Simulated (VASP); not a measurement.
Set up this calculation in VASP 6.6.1, as the native input.

```
Task                   : single point
Functional             : PBE
Potentials or basis    : VASP PAW PBE potentials, release 64 (S, Mg)
Cutoff                 : 520 eV
k mesh                 : 2 × 2 × 4
Occupations            : gaussian, width 0.05 eV
Spin                   : no spin polarisation
Dipole correction      : no
Further INCAR settings : ALGO = Normal; EDIFF = 1e-06; NBANDS = 24
```

The structure of Mg3S4 lies in POSCAR:

```
Mg3S4
1.0
    0.0000000000      5.2033000000      5.2033000000
    5.2033000000      0.0000000000      5.2033000000
    2.6016500000      2.6016500000      0.0000000000
S Mg
4 3
Direct
    0.2500000000      0.2500000000      0.5000000000
    0.2500000000      0.7500000000      0.5000000000
    0.7500000000      0.2500000000      0.5000000000
    0.7500000000      0.7500000000      0.5000000000
    0.0631548248      0.0798538428      0.1407581727
    0.5000000000      0.0000000000      0.0000000000
    0.5000000000      0.5000000000      0.0000000000
```

These files were run (other wordings do the same):

INCAR

```
SYSTEM = Mg3S4
PREC = Accurate
ENCUT = 520
EDIFF = 1E-6
ISMEAR = 0
SIGMA = 0.05
LREAL = .FALSE.
LASPH = .TRUE.
NELM = 120
ALGO = Normal
ISIF = 2
LWAVE = .FALSE.
LCHARG = .FALSE.
GGA = PE
NBANDS = 24
GGA_COMPAT = .FALSE.
```

KPOINTS

```
Automatic mesh
0
G
  2 2 4
  0 0 0
```

Potentials or basis: VASP PAW PBE potentials, release 64 (S, Mg).

Run with:

```bash
$ cat potpaw_PBE.64/S/POTCAR potpaw_PBE.64/Mg/POTCAR > POTCAR
$ mpirun -np 1 vasp_std > vasp.out
```

Results of the run:

```json
{"Pressure": "6.6 GPa", "Largest force": "4.155 eV/Å", "Band gap on the k mesh": "zero (bands 15 and 16 overlap by 0.80 eV)"}
```

Caveat: the k points lie up to 0.52 Å⁻¹ apart, too coarse for converged energies and pressures of a metal; semilocal functionals underestimate gaps, and a narrow one can read as zero; forces of over 1 eV/Å act on the atoms, so gaps and moduli don't describe the material at rest.

It took 68 s on 1 thread of Intel(R) Xeon(R) Processor (Emerald Rapids), on a shared host, peak memory 0.28 GiB.
